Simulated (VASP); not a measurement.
# As: single point with PBEsol

Crystal: As.

```
CELL_PARAMETERS angstrom
1.78774 -5.38772 0.00000
1.78774 5.38772 0.00000
0.00000 0.00000 4.37875
ATOMIC_POSITIONS crystal
As 0.39000 0.61000 0.56000
As 0.89000 0.11000 0.94000
As 0.61000 0.39000 0.44000
As 0.11000 0.89000 0.06000
```

* Program: VASP 6.6.1
* Task: single point
* Functional: PBEsol
* Potentials or basis: VASP PAW PBE potentials, release 64 (As_d)
* Cutoff: 510 eV
* k mesh: 8 × 8 × 6
* Occupations: fermi-dirac, width 0.05 eV
* Spin: no spin polarisation

* Pressure: 4.7 GPa
* Largest force: 0.538 eV/Å
* Band gap on the k mesh: zero (bands 30 and 31 overlap by 0.11 eV)

Forces in eV/Å, atoms in the order of the input:
```
As   0.000  0.475 -0.252
As   0.000  0.475  0.252
As   0.000 -0.475  0.252
As   0.000 -0.475 -0.252
```

Stress tensor (GPa, compression positive):
```
5.87 0.00 0.00
0.00 4.67 0.00
0.00 0.00 3.43
```

Levels at points of the mesh, in eV from the Fermi level:
```
           k point  band 27  band 28  band 29  band 30  band 31  band 32  band 33  band 34
(0.00, 0.00, 0.00)    -3.22    -2.41    -1.97    -1.12     1.95     1.96     2.54     3.60
(0.50, 0.00, 0.00)    -2.62    -2.62    -2.51    -2.51     0.78     0.78     1.02     1.02
(0.50, 0.50, 0.00)    -3.61    -1.79    -1.30    -0.45     0.24     1.81     2.54     3.20
(0.00, 0.00, 0.50)    -2.08    -2.08    -0.58    -0.58     1.17     1.17     2.12     2.12
(0.50, 0.00, 0.50)    -4.98    -4.98    -1.92    -1.92     1.95     1.95     4.90     4.90
(0.50, 0.50, 0.50)    -1.92    -1.92    -1.12    -1.12     1.45     1.45     2.03     2.03
```

Run time: 2.4 min on 1 thread of Intel(R) Xeon(R) Platinum 8488C (Sapphire Rapids), on a shared host, peak memory 0.33 GiB.

Caveat: the cell stands under pressure; the PAW data sets were made with another functional, which shifts forces and pressure a little.
